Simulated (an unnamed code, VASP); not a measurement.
MgI2 in VASP and in the unnamed code

File POSCAR:

```
MgI2
1.0
    4.1572130597      0.0000000000      0.0000000000
   -2.0786065298      3.6002521186      0.0000000000
    0.0000000000      0.0000000000      6.8733252339
Mg I
1 2
Direct
    0.0000000000      0.0000000000      0.0000000000
    0.3333333333      0.6666666667      0.2426220947
    0.6666666667      0.3333333333      0.7573779053
```

Contents of INCAR.step1:

```
ALGO = Normal ; EDIFF = 1E-4
ENCUT = 520 ; GGA = PE
ISMEAR = 0 ; LASPH = True
LCHARG = False ; LREAL = False
LWAVE = True ; NBANDS = 15
NELM = 60 ; PREC = Accurate
SIGMA = 0.01
```

INCAR.step2

```
ALGO = Normal ; EDIFF = 1E-6
ENCUT = 520 ; ISIF = 2
ISMEAR = 0 ; ISTART = 1
LASPH = True ; LCHARG = False
LMIXTAU = True ; LREAL = False
LWAVE = False ; METAGGA = R2SCAN
NBANDS = 15 ; NELM = 60
PREC = Accurate ; SIGMA = 0.01
```

KPOINTS

```
k-points
0
Gamma
  12 12 4
```

Input for the unnamed code:

```yaml
crystal:
  lattice:
    - [4.1572130597, 0.0, 0.0]
    - [-2.0786065298, 3.6002521186, 0.0]
    - [0.0, 0.0, 6.8733252339]
  atoms:
    - { symbol: Mg, position: [0.0, 0.0, 0.0] }
    - { symbol: I, position: [0.3333333333, 0.6666666667, 0.2426220947] }
    - { symbol: I, position: [0.6666666667, 0.3333333333, 0.7573779053] }
kpoints:
  mp_grid: { grid: [12, 12, 4] }
  band_path:
    path:
      - [0.0, 0.0, 0.0]
      - [0.5, 0.0, 0.0]
      - [0.3333333333, 0.3333333333, 0.0]
      - [0.0, 0.0, 0.5]
      - [0.5, 0.0, 0.5]
      - [0.3333333333, 0.3333333333, 0.5]
      - [0.0, 0.46875, 0.322917]
    npoints: 1
hamiltonian:
  xc: r2scan
scf:
  occupations: { method: fixed }
  n_extra_bands: 4
output:
  forces: true
  stress: true
  eigenvalues: true
```

Alike in both runs: task single point; functional r2SCAN; k mesh 12 × 12 × 4; no spin polarisation.

|  | VASP | unnamed code |
| --- | --- | --- |
| version | VASP 6.6.1 | unnamed code |
| potentials or method | VASP PAW PBE potentials, release 64 (Mg, I) | plane waves, PAW |
| plane-wave cutoff (eV) | 520 | 500 |
| occupations | gaussian, width 0.01 eV | fixed |
| valence electrons in the cell | 16 | 44 |

|  | VASP | unnamed code | unnamed code less VASP |
| --- | --- | --- | --- |
| gap on the k mesh at the Fermi level (eV) | 4.10 | 4.13 | +0.033 |
| pressure (GPa) | 0.5 | 0.6 | +0.12 |
| traceless stress, the component that is largest in VASP (GPa) | 0.05 | 0.05 | -0.008 |
| rms of the force components (eV/Å) | 0.020 | 0.012 | -0.0084 |

VASP's potentials were made for PBE, not for r2SCAN. Atom by atom the forces differ by 0.008 eV/Å (rms over components). VASP's potentials hold 16 valence electrons a cell and the unnamed code's 44, so a difference there can come from the potentials and not from the codes.

Spin-orbit coupling is off throughout.

How long it took:

- unnamed code: 13 s of wall time on 4 threads of an Intel Xeon at 2.5 GHz (Skylake/Cascade Lake), started by `dft run input.yaml --threads 4 --pin off --max-ram 4608MiB --backend cpu --events-out ev --progress --plain --runs-dir out`.

Each time is that of a single run on a host shared with other jobs, which can slow it. A run may also have computed things that aren't shown. The unnamed code was a development build. These times show the scale of the cost.
